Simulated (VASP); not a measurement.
# InAs (F-43m) in VASP: notebook, part 2 of 2

VASP 6.6.1. Earlier steps stand in the parts before.

### 5 Single point, PBEsol

This run uses another cell than the first one, of 24.17 Å³/atom.

The input, INCAR:

```
PREC = Accurate
ENCUT = 500
EDIFF = 1E-6
ISMEAR = 0
SIGMA = 0.02
LREAL = False
LASPH = True
NELM = 120
ALGO = Normal
ISIF = 2
LWAVE = False
LCHARG = False
GGA = PS
NBANDS = 16
GGA_COMPAT = False
```

The input, KPOINTS:

```
Automatic mesh
0
Gamma
  10 10 10
```

The input, POSCAR:

```
InAs
1.0
    0.0000000000      2.8913040266      2.8913040266
    2.8913040266      0.0000000000      2.8913040266
    2.8913040266      2.8913040266      0.0000000000
In As
1 1
Direct
    0.0000000000      0.0000000000      0.0000000000
    0.2500000000      0.2500000000      0.2500000000
```

Potentials or basis: VASP PAW PBE potentials, release 64 (In_d, As).

The run is started by

```bash
cat potpaw_PBE.64/In_d/POTCAR potpaw_PBE.64/As/POTCAR > POTCAR
mpirun -np 1 vasp_std > vasp.out
```

OUTCAR:

```text
PREC = Accurate
   ENCUT = 500
   EDIFF = 1E-6
   ISMEAR = 0
   LREAL = False
   LASPH = True
   NELM = 120
   ISIF = 2
   GGA = PS

 ion  position               nearest neighbor table
   1  0.000  0.000  0.000-   2 2.50   2 2.50   2 2.50   2 2.50
   2  0.250  0.250  0.250-   1 2.50   1 2.50   1 2.50   1 2.50

  LATTYP: Found a face centered cubic cell.
 ALAT       =     5.7826080532

  Lattice vectors:

 A1 = (   0.0000000000,   2.8913040266,   2.8913040266)
 A2 = (   2.8913040266,   0.0000000000,   2.8913040266)
 A3 = (   2.8913040266,   2.8913040266,   0.0000000000)

Analysis of symmetry for initial positions (statically):
=====================================================================
 Subroutine PRICEL returns:
 Original cell was already a primitive cell.

 Routine SETGRP: Setting up the symmetry group for a
 face centered cubic supercell.

 Subroutine GETGRP returns: Found 24 space group operations
 (whereof 24 operations were pure point group operations)
 out of a pool of 48 trial point group operations.

The static configuration has the point symmetry T_d .

Analysis of symmetry for dynamics (positions and initial velocities):
=====================================================================
 Subroutine PRICEL returns:
 Original cell was already a primitive cell.

 Routine SETGRP: Setting up the symmetry group for a
 face centered cubic supercell.

 Subroutine GETGRP returns: Found 24 space group operations
 (whereof 24 operations were pure point group operations)
 out of a pool of 48 trial point group operations.

The dynamic configuration has the point symmetry T_d .

 Subroutine INISYM returns: Found 24 space group operations
 (whereof 24 operations are pure point group operations),
 and found     1 'primitive' translations

----------------------------------------------------------------------------------------

[... 111 lines left out ...]
     AMIX     =   0.40;   BMIX     =  1.00
     AMIX_MAG =   1.60;   BMIX_MAG =  1.00
  volume/ion in A,a.u.               =      24.17       163.11
  Fermi-wavevector in a.u.,A,eV,Ry     =   1.177774  2.225670 18.873338  1.387151
  Thomas-Fermi vector in A             =   2.314115
   LORBIT       =      0    0 simple, 1 ext, 2 COOP (PROOUT), +10 PAW based schemes
   GGA     = PS    functional components
   LHFCALC =     F    Hartree Fock is set to
   AEXX    =    0.0000 exact exchange contribution
   IVDW    =     0    specifies the selected vdW correction
   LEPSILON=     F    determine dielectric tensor
   LRPA    =     F    only Hartree local field effects (RPA)
 non-spin polarized calculation
 Gauss-broadening in eV      SIGMA  =   0.02
  energy-cutoff  :      500.00
  volume of cell :       48.34
 maximum number of plane-waves:      1244
 NGX is ok and might be reduce to    30

 number of electron      18.0000007 magnetization

 Free energy of the ion-electron system (eV)
  ---------------------------------------------------
  ext. energy  EPLUGINS =         0.00000000
  ---------------------------------------------------
  free energy    TOTEN  =        -8.21453172 eV

  energy without entropy =       -8.21453172  energy(sigma->0) =       -8.21453172

 E-fermi :   5.9368     XC(G=0):  -9.8823

 val. band max:        5.8491179703   @ k =   0.0000   0.0000   0.0000
 cond. band min:       6.2460188802   @ k =   0.0000   0.0000   0.0000
 fundamental gap:      0.3969009099
 Fermi energy:         5.9368134851

 k-point     1 :       0.0000    0.0000    0.0000
  band No.  band energies     occupation
      1      -8.8459      2.00000
      2      -8.8459      2.00000
      3      -8.8459      2.00000
      4      -8.6501      2.00000
      5      -8.6501      2.00000
      6      -7.0124      2.00000
[... 433 lines left out ...]
      3      -8.7450      2.00000
      4      -8.6984      2.00000
      5      -8.6230      2.00000
      6      -5.1316      2.00000
[... 8 lines left out ...]
     15      17.3014      0.00000
     16      18.6352      0.00000

 [... further k-points ...]

------------------------ aborting loop because EDIFF is reached ----------------------------------------

  FORCE on cell =-STRESS in cart. coord.  units (eV):
  Direction    XX          YY          ZZ          XY          YZ          ZX
  --------------------------------------------------------------------------------------
  -------------------------------------------------------------------------------------
  Total        3.7597983      3.7597983      3.7597983     -0.0000000     -0.0000000     -0.0000000
  in kB      124.6131447    124.6131447    124.6131447     -0.0000000     -0.0000000     -0.0000000
  external PRESSURE =     124.6131447 kB  Pullay stress =       0.0000000 kB

 VOLUME and BASIS-vectors are now :
 -----------------------------------------------------------------------------
  energy-cutoff  :      500.00
  volume of cell :       48.34
      direct lattice vectors                 reciprocal lattice vectors
     0.000000000  2.891304027  2.891304027    -0.172932350  0.172932350  0.172932350
     2.891304027  0.000000000  2.891304027     0.172932350 -0.172932350  0.172932350
     2.891304027  2.891304027  0.000000000     0.172932350  0.172932350 -0.172932350

 POSITION                                       TOTAL-FORCE (eV/Angst)
 -----------------------------------------------------------------------------------
      0.00000      0.00000      0.00000        -0.000000     -0.000000     -0.000000
      1.44565      1.44565      1.44565         0.000000      0.000000      0.000000
 -----------------------------------------------------------------------------------
    total drift:                               -0.000000     -0.000000     -0.000000

  FREE ENERGIE OF THE ION-ELECTRON SYSTEM (eV)
  ---------------------------------------------------
  free  energy   TOTEN  =        -8.2145317172 eV

  energy  without entropy=       -8.2145317172  energy(sigma->0) =       -8.21453172
```

stdout:

```text
POSCAR found type information on POSCAR InAs
 POSCAR found :  2 types and       2 ions
 scaLAPACK will be used
 -----------------------------------------------------------------------------
|                                                                             |
|                                                                             |
|     You enforced a specific xc type in the INCAR file but a different       |
|     I HOPE YOU KNOW WHAT YOU ARE DOING!                                     |
|                                                                             |
 -----------------------------------------------------------------------------

 LDA part: xc-table for (Slater+PW92), standard interpolation
 POSCAR, INCAR and KPOINTS ok, starting setup
 FFT: planning ... GRIDC
 FFT: planning ... GRID_SOFT
 FFT: planning ... GRID
 WAVECAR not read
 entering main loop
```

Wall time 28 s (1 thread of Intel Xeon (Emerald Rapids), shared host); peak memory 0.19 GiB.

Results:

* Free energy: -8.2145 eV
* Pressure: 12.5 GPa
* Band gap on the k mesh: 0.40 eV

Caveat: the cell stands under pressure; semilocal functionals underestimate gaps, and a narrow one can read as zero; the PAW data sets were made with another functional, which shifts forces and pressure a little; spin-orbit coupling is left out, which moves the levels of the heavy elements.

### 6 Overview

```tsv
task	cell	smearing	gap on the mesh (eV)	pressure (GPa)
relaxation of cell and atoms	relaxed to 3 GPa from a = 4.158 Å, angles 60.0°, 2 atoms	gaussian 0.01 eV	none	3.0
relaxation of cell and atoms	relaxed to 1e-06 GPa from a = 4.307 Å, angles 60.0°, 2 atoms	gaussian 0.1 eV	none	0.0
single point	a = 4.238 Å, angles 60.0°, 2 atoms	gaussian 0.01 eV	none	3.0
single point	a = 4.089 Å, angles 60.0°, 2 atoms	gaussian 0.02 eV	0.40	12.5
```

Alike in all rows: level PBEsol; potentials or basis VASP PAW PBE potentials, release 64 (In_d, As); no spin polarisation; k mesh 10 × 10 × 10; cutoff (eV) 500.

Caveats: semilocal functionals underestimate gaps, and a narrow one can read as zero; the PAW data sets were made with another functional, which shifts forces and pressure a little; spin-orbit coupling is left out, which moves the levels of the heavy elements; the cell is relaxed towards a set pressure, so the run minimises the enthalpy, not the energy (at least some runs); the relaxation stopped at its first step, so nothing moved (at least some runs); the cell stands under pressure (at least some runs).

Absolute energies hang on the potentials; compare differences alone.

The gap in the log of VASP goes by the Fermi energy; the results here count the filled bands.